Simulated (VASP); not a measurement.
Wanted: the native input for a VASP 6.6.1 run.

* Task: single point
* Functional: r2SCAN
* Potentials or basis: VASP PAW PBE potentials, release 64 (Fe)
* Cutoff: 520 eV
* k mesh: 13 × 13 × 13
* Occupations: fermi-dirac, width 0.1 eV
* Spin: no spin polarisation
* Dipole correction: no
* Further INCAR settings: ALGO = Normal; EDIFF = 1e-06; NBANDS = 15

Fe:

```
Fe
1.0
     0.00000    2.40597    2.40597
     2.40597    0.00000    2.40597
     2.40597    2.40597    0.00000
Fe
2
Direct
  0.12500 0.12500 0.12500
  0.87500 0.87500 0.87500
```

The input as run:

POSCAR

```
Fe
1.0
    0.0000000000      2.4059651392      2.4059651392
    2.4059651392      0.0000000000      2.4059651392
    2.4059651392      2.4059651392      0.0000000000
Fe
2
Direct
    0.1250000000      0.1250000000      0.1250000000
    0.8750000000      0.8750000000      0.8750000000
```

INCAR.step1

```
SYSTEM = Fe
  ALGO = Normal
  EDIFF = 1E-4
  ENCUT = 520
  GGA = PE
  ISMEAR = -1
  LASPH = .True.
  LCHARG = .False.
  LREAL = .False.
  LWAVE = .True.
  NBANDS = 15
  NELM = 80
  PREC = Accurate
  SIGMA = 0.1
```

INCAR.step2

```
SYSTEM = Fe
  ALGO = Normal
  EDIFF = 1E-6
  ENCUT = 520
  ISIF = 2
  ISMEAR = -1
  ISTART = 1
  LASPH = .True.
  LCHARG = .True.
  LELF = .True.
  LMIXTAU = .True.
  LREAL = .False.
  LVHAR = .True.
  LWAVE = .False.
  METAGGA = R2SCAN
  NBANDS = 15
  NELM = 80
  PREC = Accurate
  SIGMA = 0.1
```

KPOINTS

```
k-points
0
Gamma
  13 13 13
  0 0 0
```

Potentials or basis: VASP PAW PBE potentials, release 64 (Fe).

The run is started by

```sh
$ cat potpaw_PBE.64/Fe/POTCAR > POTCAR
$ cp INCAR.step1 INCAR
$ mpirun -np 1 vasp_std > vasp.out
$ cp INCAR.step2 INCAR
$ mpirun -np 1 vasp_std > vasp.out
```

It gave:

```json
{
  "Pressure": "-1.0 GPa",
  "Band gap on the k mesh": "zero (band 8 reaches 4.26 eV, above the bottom of band 9 at 3.42 eV)"
}
```

Caveat: the PAW data sets were made with another functional, which shifts forces and pressure a little; the run has no spin polarisation.

Wall time 100 s on 1 thread of Intel(R) Xeon(R) 6975P-C (Granite Rapids), on a shared host, peak memory 0.17 GiB.
